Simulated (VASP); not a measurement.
# ZnCd2Te3: single point with r2SCAN+rVV10

ZnCd2Te3:

```
CELL_PARAMETERS angstrom
7.21904 0.00000 0.00000
-3.60952 6.25187 0.00000
0.00000 0.00000 4.28763
ATOMIC_POSITIONS crystal
Zn 0.00000 0.00000 0.00000
Cd 0.33333 0.66667 0.00000
Cd 0.66667 0.33333 0.00000
Te 0.50000 0.00000 0.50000
Te 0.00000 0.50000 0.50000
Te 0.50000 0.50000 0.50000
```

* Program: VASP 6.6.1
* Task: single point
* Functional: r2SCAN
* Dispersion: rVV10
* Potentials or basis: VASP PAW PBE potentials, release 64 (Zn, Cd, Te)
* Cutoff: 550 eV
* k mesh: 6 × 6 × 6
* Occupations: fermi-dirac, width 0.03 eV
* Spin: no spin polarisation

* Pressure: 0.3 GPa
* Band gap on the k mesh: zero (bands 27 and 28 overlap by 1.04 eV)

Stress tensor (GPa, compression positive):
```
0.23 0.00 0.00
0.00 0.23 0.00
0.00 0.00 0.35
```

Levels at points of the mesh, in eV from the Fermi level:
```tsv
k point	band 24	band 25	band 26	band 27	band 28	band 29	band 30	band 31
(0.00, 0.00, 0.00)	-0.33	-0.33	-0.06	0.37	0.37	0.37	3.53	3.77
(0.50, 0.00, 0.00)	-1.91	-1.41	-0.38	-0.33	0.44	1.03	2.12	3.38
(0.00, 0.00, 0.50)	-2.54	-2.00	-0.75	0.68	1.06	1.06	1.83	1.83
(0.50, 0.00, 0.50)	-2.01	-1.38	-1.25	-1.12	0.47	0.98	1.99	3.41
```

It took 19 min on 1 thread of Oxide Virtual Turin-like Processor, on a shared host, peak memory 0.87 GiB.

Caveat: the PAW data sets were made with another functional, which shifts forces and pressure a little; spin-orbit coupling is left out, which moves the levels of the heavy elements.
